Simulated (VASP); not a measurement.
# BaTiO3 (Pm-3m) in VASP: single point with PBEsol

Aim: the single point of BaTiO3 with PBEsol.

All numbers are computed with VASP 6.6.1; they aren't measurements. Logs are shortened: lines on timing, memory, paths and dates and some standing lists are left out, and cuts for length are marked.

### Step 1. The cell of the first run

It takes space group Pm-3m (No. 221, cubic). Conventional cell: a = 3.970 Å, b = 3.970 Å, c = 3.970 Å, α = 90.00°, β = 90.00°, γ = 90.00°. Within 3.7 Å of Ba (site symmetry m-3m) lie 12 O at 2.81 Å and 8 Ti at 3.44 Å. Within 2.6 Å of Ti (site symmetry m-3m) lie 6 O at 1.98 Å. O (site symmetry 4/mmm) has 2 Ti at 1.98 Å within 2.6 Å.

### Step 2. Single point, PBEsol

INCAR

```
SYSTEM = BaTiO3
  ALGO = Normal
  EDIFF = 1E-6
  ENCUT = 1340
  GGA = PS
  GGA_COMPAT = .FALSE.
  ISIF = 2
  ISMEAR = -1
  LASPH = .TRUE.
  LCHARG = .TRUE.
  LELF = .TRUE.
  LREAL = .FALSE.
  LVHAR = .TRUE.
  LWAVE = .FALSE.
  NBANDS = 28
  NELM = 120
  PREC = Accurate
  SIGMA = 0.02
```

KPOINTS

```
k-points
0
G
  6 6 6
  0 0 0
```

POSCAR

```
BaTiO3
1.0
    3.9699005035      0.0000000000      0.0000000000
    0.0000000000      3.9699005035      0.0000000000
    0.0000000000      0.0000000000      3.9699005035
Ba Ti O
1 1 3
Direct
    0.5000000000      0.5000000000      0.5000000000
    0.0000000000      0.0000000000      0.0000000000
    0.5000000000      0.0000000000      0.0000000000
    0.0000000000      0.5000000000      0.0000000000
    0.0000000000      0.0000000000      0.5000000000
```

Potentials or basis: VASP PAW PBE potentials, release 64 (Ba_sv, Ti_sv, O_h).

The run is started by

```console
> cat potpaw_PBE.64/Ba_sv/POTCAR potpaw_PBE.64/Ti_sv/POTCAR potpaw_PBE.64/O_h/POTCAR > POTCAR
> mpirun -np 1 vasp_std > vasp.out
```

OUTCAR:

```text
SYSTEM = BaTiO3
   EDIFF = 1E-6
   ENCUT = 1340
   GGA = PS
   ISIF = 2
   ISMEAR = -1
   LASPH = .TRUE.
   LREAL = .FALSE.
   NELM = 120
   PREC = Accurate

 ion  position               nearest neighbor table
   1  0.500  0.500  0.500-   3 2.81   4 2.81   5 2.81   3 2.81   4 2.81   3 2.81   5 2.81   3 2.81
                             4 2.81   5 2.81   4 2.81   5 2.81   2 3.44   2 3.44   2 3.44   2 3.44
   2  0.000  0.000  0.000-   3 1.98   4 1.98   5 1.98   5 1.98   4 1.98   3 1.98   1 3.44   1 3.44
                             1 3.44   1 3.44   1 3.44   1 3.44   1 3.44   1 3.44
   3  0.500  0.000  0.000-   2 1.98   2 1.98   1 2.81   1 2.81   1 2.81   1 2.81
   4  0.000  0.500  0.000-   2 1.98   2 1.98   1 2.81   1 2.81   1 2.81   1 2.81
   5  0.000  0.000  0.500-   2 1.98   2 1.98   1 2.81   1 2.81   1 2.81   1 2.81

  LATTYP: Found a simple cubic cell.
 ALAT       =     3.9699005035

  Lattice vectors:

 A1 = (   3.9699005035,   0.0000000000,   0.0000000000)
 A2 = (   0.0000000000,   3.9699005035,   0.0000000000)
 A3 = (   0.0000000000,   0.0000000000,   3.9699005035)

Analysis of symmetry for initial positions (statically):
=====================================================================
 Subroutine PRICEL returns:
 Original cell was already a primitive cell.

 Routine SETGRP: Setting up the symmetry group for a
 simple cubic supercell.

 Subroutine GETGRP returns: Found 48 space group operations
 (whereof 48 operations were pure point group operations)
 out of a pool of 48 trial point group operations.

The static configuration has the point symmetry O_h .

Analysis of symmetry for dynamics (positions and initial velocities):
=====================================================================
 Subroutine PRICEL returns:
 Original cell was already a primitive cell.

 Routine SETGRP: Setting up the symmetry group for a
 simple cubic supercell.

 Subroutine GETGRP returns: Found 48 space group operations
 (whereof 48 operations were pure point group operations)
 out of a pool of 48 trial point group operations.

The dynamic configuration has the point symmetry O_h .

 Subroutine INISYM returns: Found 48 space group operations
 (whereof 48 operations are pure point group operations),
 and found     1 'primitive' translations

----------------------------------------------------------------------------------------

                                     Primitive cell

  volume of cell :      62.5661

  direct lattice vectors                    reciprocal lattice vectors
     3.969900503  0.000000000  0.000000000     0.251895482  0.000000000  0.000000000
     0.000000000  3.969900503  0.000000000     0.000000000  0.251895482  0.000000000
     0.000000000  0.000000000  3.969900503     0.000000000  0.000000000  0.251895482

  length of vectors
     3.969900503  3.969900503  3.969900503     0.251895482  0.251895482  0.251895482

  position of ions in fractional coordinates (direct lattice)
     0.500000000  0.500000000  0.500000000
     0.000000000  0.000000000  0.000000000
     0.500000000  0.000000000  0.000000000
     0.000000000  0.500000000  0.000000000
     0.000000000  0.000000000  0.500000000

  ion indices of the primitive-cell ions
   primitive index   ion index
                 1           1
                 2           2
                 3           3
                 4           4
                 5           5

----------------------------------------------------------------------------------------

 KPOINTS: k-points

Automatic generation of k-mesh.
 Grid dimensions read from file:
 generate k-points for:    6    6    6

 Generating k-lattice:

  Cartesian coordinates                     Fractional coordinates (reciprocal lattice)
     0.041982580  0.000000000  0.000000000     0.166666667  0.000000000  0.000000000
     0.000000000  0.041982580  0.000000000     0.000000000  0.166666667  0.000000000
     0.000000000  0.000000000  0.041982580     0.000000000  0.000000000  0.166666667

  Length of vectors
     0.041982580  0.041982580  0.041982580

  Shift w.r.t. Gamma in fractional coordinates (k-lattice)
     0.000000000  0.000000000  0.000000000

 Subroutine IBZKPT returns following result:
 ===========================================

 Found     20 irreducible k-points:

 Following reciprocal coordinates:
            Coordinates               Weight
  0.000000  0.000000  0.000000      1.000000
  0.166667  0.000000  0.000000      6.000000
  0.333333  0.000000  0.000000      6.000000
  0.500000  0.000000  0.000000      3.000000
  0.166667  0.166667  0.000000     12.000000
  0.333333  0.166667  0.000000     24.000000
[... 12 lines left out ...]
  0.500000  0.500000  0.333333      6.000000
  0.500000  0.500000  0.500000      1.000000
   k-points           NKPTS =     20   k-points in BZ     NKDIM =     20   number of bands    NBANDS=     28
   number of dos      NEDOS =    301   number of ions     NIONS =      5
   total plane-waves  NPLWV = 110592
   dimension x,y,z NGX =    48 NGY =   48 NGZ =   48
   dimension x,y,z NGXF=    96 NGYF=   96 NGZF=   96
   ions per type =               1   1   3
   NGX,Y,Z   is equivalent  to a cutoff of  20.10, 20.10, 20.10 a.u.
   NGXF,Y,Z  is equivalent  to a cutoff of  40.20, 40.20, 40.20 a.u.
 SYSTEM =  BaTiO3
   PREC   = accura    normal or accurate (medium, high low for compatibility)
   ISTART =      0    job   : 0-new  1-cont  2-samecut
   ICHARG =      2    charge: 1-file 2-atom 10-const
   ISPIN  =      1    spin polarized calculation?
   LNONCOLLINEAR =      F non collinear calculations
   LSORBIT =      F    spin-orbit coupling
   LASPH  =      T    aspherical Exc in radial PAW
   ENCUT  = 1340.0 eV  98.49 Ry    9.92 a.u.  11.85 11.85 11.85*2*pi/ulx,y,z
   NELM   =    120;   NELMIN=  2; NELMDL= -5     # of ELM steps
   EDIFF  = 0.1E-05   stopping-criterion for ELM
   LREAL  =      F    real-space projection
   EDIFFG = 0.1E-04   stopping-criterion for IOM
   NSW    =      0    number of steps for IOM
   IBRION =     -1    ionic relax: 0-MD 1-quasi-New 2-CG
   NFREE  =      0    steps in history (QN), initial steepest desc. (CG)
   ISIF   =      2    stress and relaxation
   ISYM   =      2    0-nonsym 1-usesym 2-fastsym
   POTIM  = 0.5000    time-step for ionic-motion
   TEBEG  =    0.0;   TEEND  =   0.0 temperature during run
   PSTRESS=    0.0 pullay stress
   NELECT =      40.0000    total number of electrons
   NUPDOWN=      -1.0000    fix difference up-down
   EMIN   =  10.00;   EMAX   =-10.00  energy-range for DOS
   EFERMI =   0.00;   METHOD = LEGACY
   ISMEAR =    -1;   SIGMA  =   0.02  broadening in eV -4-tet -1-fermi 0-gaus
   EFERMI_NEDOS =   21; number of points for ismear=-14 and -15
   IALGO  =     38    algorithm
   IMIX   =      4    mixing-type and parameters
     AMIX     =   0.40;   BMIX     =  1.00
     AMIX_MAG =   1.60;   BMIX_MAG =  1.00
  volume/ion in A,a.u.               =      12.51        84.44
  Fermi-wavevector in a.u.,A,eV,Ry     =   1.410312  2.665103 27.061716  1.988980
  Thomas-Fermi vector in A             =   2.532279
   LORBIT       =      0    0 simple, 1 ext, 2 COOP (PROOUT), +10 PAW based schemes
   GGA     = PS    functional components
   LHFCALC =     F    Hartree Fock is set to
   AEXX    =    0.0000 exact exchange contribution
   IVDW    =     0    specifies the selected vdW correction
   LEPSILON=     F    determine dielectric tensor
   LRPA    =     F    only Hartree local field effects (RPA)
 non-spin polarized calculation
  energy-cutoff  :     1340.00
  volume of cell :       62.57
 maximum number of plane-waves:      6988
 NGX is ok and might be reduce to    48

 number of electron      40.0000003 magnetization

 Free energy of the ion-electron system (eV)
  ---------------------------------------------------
  ext. energy  EPLUGINS =         0.00000000
  ---------------------------------------------------
  free energy    TOTEN  =       -41.99946973 eV

  energy without entropy =      -41.99946973  energy(sigma->0) =      -41.99946973

 E-fermi :   4.7512     XC(G=0): -11.6519

 val. band max:        4.2473157704   @ k =   0.5000   0.5000   0.5000
 cond. band min:       5.9959729665   @ k =   0.0000   0.0000   0.0000
 fundamental gap:      1.7486571961
 Fermi energy:         4.7511925791

 k-point     1 :       0.0000    0.0000    0.0000
  band No.  band energies     occupation
      1     -52.0173      2.00000
      2     -28.3554      2.00000
      3     -28.3554      2.00000
      4     -28.3554      2.00000
      5     -20.4549      2.00000
      6     -12.6192      2.00000
[... 20 lines left out ...]
     27       9.1923      0.00000
     28      11.7115      0.00000

 k-point     2 :       0.1667    0.0000    0.0000
  band No.  band energies     occupation
      1     -52.0170      2.00000
      2     -28.3707      2.00000
      3     -28.3548      2.00000
      4     -28.3548      2.00000
      5     -20.4205      2.00000
      6     -12.6504      2.00000
[... 20 lines left out ...]
     27       9.7537      0.00000
     28      12.3840      0.00000

 k-point     3 :       0.3333    0.0000    0.0000
  band No.  band energies     occupation
      1     -52.0164      2.00000
      2     -28.4010      2.00000
      3     -28.3536      2.00000
      4     -28.3536      2.00000
      5     -20.3500      2.00000
      6     -12.8063      2.00000
[... 20 lines left out ...]
     27      11.0669      0.00000
     28      12.5891      0.00000

 k-point     4 :       0.5000    0.0000    0.0000
  band No.  band energies     occupation
      1     -52.0161      2.00000
      2     -28.4160      2.00000
      3     -28.3530      2.00000
      4     -28.3530      2.00000
      5     -20.3139      2.00000
      6     -12.9060      2.00000
[... 454 lines left out ...]
     27      12.0110      0.00000
     28      12.1588      0.00000

 k-point    19 :       0.5000    0.5000    0.3333
  band No.  band energies     occupation
      1     -52.0141      2.00000
      2     -28.4095      2.00000
      3     -28.4095      2.00000
      4     -28.3944      2.00000
      5     -20.1690      2.00000
      6     -11.8236      2.00000
[... 20 lines left out ...]
     27      11.8189      0.00000
     28      12.2419      0.00000

 k-point    20 :       0.5000    0.5000    0.5000
  band No.  band energies     occupation
      1     -52.0138      2.00000
      2     -28.4088      2.00000
      3     -28.4088      2.00000
      4     -28.4088      2.00000
      5     -20.1496      2.00000
      6     -11.6605      2.00000
[... 20 lines left out ...]
     27      12.2421      0.00000
     28      12.2421      0.00000

------------------------ aborting loop because EDIFF is reached ----------------------------------------

  FORCE on cell =-STRESS in cart. coord.  units (eV):
  Direction    XX          YY          ZZ          XY          YZ          ZX
  --------------------------------------------------------------------------------------
  -------------------------------------------------------------------------------------
  Total        0.7242023      0.7242023      0.7242023     -0.0000000     -0.0000000     -0.0000000
  in kB       18.5452041     18.5452041     18.5452041     -0.0000000     -0.0000000     -0.0000000
  external PRESSURE =      18.5452041 kB  Pullay stress =       0.0000000 kB

 VOLUME and BASIS-vectors are now :
 -----------------------------------------------------------------------------
  energy-cutoff  :     1340.00
  volume of cell :       62.57
      direct lattice vectors                 reciprocal lattice vectors
     3.969900503  0.000000000  0.000000000     0.251895482  0.000000000  0.000000000
     0.000000000  3.969900503  0.000000000     0.000000000  0.251895482  0.000000000
     0.000000000  0.000000000  3.969900503     0.000000000  0.000000000  0.251895482

 POSITION                                       TOTAL-FORCE (eV/Angst)
 -----------------------------------------------------------------------------------
      1.98495      1.98495      1.98495         0.000000      0.000000      0.000000
      0.00000      0.00000      0.00000         0.000000      0.000000      0.000000
      1.98495      0.00000      0.00000         0.000000      0.000000      0.000000
      0.00000      1.98495      0.00000         0.000000      0.000000      0.000000
      0.00000      0.00000      1.98495         0.000000      0.000000      0.000000
 -----------------------------------------------------------------------------------
    total drift:                                0.000000      0.000000      0.000000

  FREE ENERGIE OF THE ION-ELECTRON SYSTEM (eV)
  ---------------------------------------------------
  free  energy   TOTEN  =       -41.9994697269 eV

  energy  without entropy=      -41.9994697269  energy(sigma->0) =      -41.99946973
```

Wall time 87 s (1 thread of AMD EPYC 9R45 (Zen 5), shared host); peak memory 0.38 GiB.

Results:

| Property | Result |
| --- | --- |
| Free energy | -41.9995 eV |
| Pressure | 1.9 GPa |
| Band gap on the k mesh | 1.75 eV (least direct gap 1.87 eV) |

Caveat: the PAW data sets were made with another functional, which shifts forces and pressure a little; spin-orbit coupling is left out, which moves the levels of the heavy elements.
